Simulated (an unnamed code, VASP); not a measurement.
Hf2Pd2Se2Br2O3: VASP beside the unnamed code

INCAR

```
SYSTEM = Hf2Pd2Se2Br2O3
  PREC = Accurate
  ENCUT = 520
  EDIFF = 1E-6
  ISMEAR = -1
  SIGMA = 0.05
  LREAL = .FALSE.
  LASPH = .TRUE.
  NELM = 60
  ALGO = Normal
  ISIF = 2
  LWAVE = .FALSE.
  LCHARG = .FALSE.
  GGA = PE
  NBANDS = 53
```

File KPOINTS:

```
regular mesh
0
G
  4 4 2
  0 0 0
```

File POSCAR:

```
Hf2Pd2Se2Br2O3
1.0
    5.8347748750      0.0000000000      0.0000000000
   -2.9173823717      5.0530616054      0.0000000000
    0.0000000000      0.0000000000      8.6376601025
Hf Pd Se Br O
2 2 2 2 3
Direct
    0.3333300000      0.6666700000      0.5420100000
    0.6666700000      0.3333300000      0.5420100000
    0.3333300000      0.6666700000      0.1288000000
    0.6666700000      0.3333300000      0.1288000000
    0.3333300000      0.6666700000      0.8557200000
    0.6666700000      0.3333300000      0.8557200000
    0.0000000000      0.0000000000      0.1389500000
    0.0000000000      0.0000000000      0.6538400000
    0.5000000000      0.0000000000      0.4296300000
    0.0000000000      0.5000000000      0.4296300000
    0.5000000000      0.5000000000      0.4296300000
```

input.yaml

```yaml
crystal:
  lattice:
    - [5.834774875, 0.0, 0.0]
    - [-2.9173823717, 5.0530616054, 0.0]
    - [0.0, 0.0, 8.6376601025]
  atoms:
    - { symbol: Hf, position: [0.33333, 0.66667, 0.54201] }
    - { symbol: Hf, position: [0.66667, 0.33333, 0.54201] }
    - { symbol: Pd, position: [0.33333, 0.66667, 0.1288] }
    - { symbol: Pd, position: [0.66667, 0.33333, 0.1288] }
    - { symbol: Se, position: [0.33333, 0.66667, 0.85572] }
    - { symbol: Se, position: [0.66667, 0.33333, 0.85572] }
    - { symbol: Br, position: [0.0, 0.0, 0.13895] }
    - { symbol: Br, position: [0.0, 0.0, 0.65384] }
    - { symbol: O, position: [0.5, 0.0, 0.42963] }
    - { symbol: O, position: [0.0, 0.5, 0.42963] }
    - { symbol: O, position: [0.5, 0.5, 0.42963] }
kpoints:
  mp_grid: { grid: [4, 4, 2] }
scf:
  occupations: { method: fermi_dirac, width: 0.05 }
hamiltonian:
  xc: pbe
  pseudopotentials: { kind: all_electron, lapw: { basis_error: 0.003 } }
output:
  forces: true
  stress: true
  eigenvalues: true
```

Change from the starting cell: volume scaled by 1.04.

Alike in both runs: task single point; functional PBE; k mesh 4 × 4 × 2; occupations fermi-dirac, width 0.05 eV; no spin polarisation.

```csv
,VASP,unnamed code
version,VASP 6.6.1,unnamed code
potentials or method,"VASP PAW PBE potentials, release 64 (Hf_pv, Pd, Se, Br, O), cutoff 520 eV","all-electron LAPW, scalar-relativistic"
```

VASP gave:

```
gap on the k mesh at the Fermi level (eV)                     : none
pressure (GPa)                                                : -3.3
traceless stress, the component that is largest in VASP (GPa) : -0.46
rms of the force components (eV/Å)                            : 0.353
```

Problem. Estimate the unnamed code's values.

Solution. gap on the k mesh at the Fermi level (eV): none; pressure (GPa): -2.9; traceless stress, the component that is largest in VASP (GPa): -0.50; rms of the force components (eV/Å): 0.300.

Atom by atom the forces differ by 0.058 eV/Å (rms over components). A gap of «none» marks a metal or a gap that the smearing closes. The unnamed code ran all-electron here, and VASP with PAW potentials.

The k mesh is coarse, so the values compare programs but aren't converged. Neither program's run includes spin-orbit coupling. Noted on the unnamed code's run: the k mesh is thin for a metal, which can move the energy by tens of meV per atom.

How long it took:

- unnamed code: 54 s of wall time on 8 threads of an Intel Xeon Platinum 8375C (Ice Lake), started by `dft run input.yaml --threads 8 --pin off --max-ram 24576MiB --backend cpu --events-out ev --progress --plain --runs-dir out`.

Each time is that of a single run on a host shared with other jobs, which can slow it. A run may also have computed things that aren't shown. The unnamed code was a development build.
